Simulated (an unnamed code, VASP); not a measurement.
Ga2GeSe2: VASP beside the unnamed code

```
Ga Ge Se
1.0
    -2.57668    2.57668    4.08828
     2.57668   -2.57668    4.08828
     2.57668    2.57668   -4.08828
Ga Ge Se
2 1 2
Direct
  0.34800 0.34800 0.00000
  0.65200 0.65200 0.00000
  0.00000 0.00000 0.00000
  0.75000 0.25000 0.50000
  0.25000 0.75000 0.50000
```

Change from the starting cell: species swapped into the NdCo2B2 type (I4/mmm, No. 139).

Alike in both runs: functional PBE; k mesh 6 × 6 × 6; occupations gaussian, width 0.1 eV; no spin polarisation.

The unnamed code relaxed the structure, and its values are those at the end. VASP's run is a single point on that final structure, the one shown.

|  | VASP | unnamed code |
| --- | --- | --- |
| version | VASP 6.6.1 | unnamed code |
| potentials or method | VASP PAW PBE potentials, release 64 (Ga_d, Ge_d, Se) | scalar-relativistic, plane waves, PAW |
| plane-wave cutoff (eV) | 520 | 420 |
| valence electrons in the cell | 52 | 72 |

|  | VASP | unnamed code | unnamed code less VASP |
| --- | --- | --- | --- |
| gap on the k mesh at the Fermi level (eV) | none | none | - |
| pressure (GPa) | 0.1 | 0.0 | -0.08 |
| rms of the force components (eV/Å) | 0.007 | 0.008 | +0.0013 |

A gap of «none» marks a metal or a gap that the smearing closes. VASP's potentials hold 52 valence electrons a cell and the unnamed code's 72, so a difference there can come from the potentials and not from the codes.

Run times:

|  | VASP | unnamed code |
| --- | --- | --- |
| wall time | not given | 249 s |
| run on | 1 core | 1 thread |
| processor | Intel Xeon Platinum 8488C (Sapphire Rapids) | Intel Xeon at 2.5 GHz (Skylake/Cascade Lake) |
| launch command | `mpirun -np 1 vasp_std > vasp.out` | `dft run input.yaml --threads 1 --pin off --max-ram 2560MiB --backend cpu --events-out ev --progress --plain --runs-dir out` |

Each time is that of a single run on a shared host, so it is rough. The unnamed code's time covers its whole relaxation, of 13 steps. The unnamed code was a development build.
